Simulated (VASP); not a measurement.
Be18HC, 20 atoms in the cell. The cell holds a slab with vacuum, 20 atoms: a = 4.580 Å, b = 6.870 Å, c = 16.588 Å, α = 90.00°, β = 90.00°, γ = 60.00°. 

```yaml
Program: VASP 6.6.1
Task: single point
Functional: PBEsol
Potentials_or_basis: VASP PAW PBE potentials, release 64 (Be, C, H)
Cutoff: 520 eV
k_mesh: 5 × 4 × 1
Occupations: gaussian, width 0.05 eV
Spin: no spin polarisation
Dipole_correction: no
Further_INCAR_settings: LREAL = Auto; ALGO = Normal; EDIFF = 1e-06; NBANDS = 36
```

Potentials or basis: VASP PAW PBE potentials, release 64 (Be, C, H).

Run with:

```sh
$ cat potpaw_PBE.64/Be/POTCAR potpaw_PBE.64/C/POTCAR potpaw_PBE.64/H/POTCAR > POTCAR
$ mpirun -np 1 vasp_std > vasp.out
```

Hardware: 1 thread of Intel(R) Xeon(R) 6975P-C (Granite Rapids), on a shared host.

Estimate the wall time of this run.

Wall time 4.9 min on 1 thread of Intel(R) Xeon(R) 6975P-C (Granite Rapids), on a shared host, peak memory 0.55 GiB. Counts: scf iterations 23, k points 11.
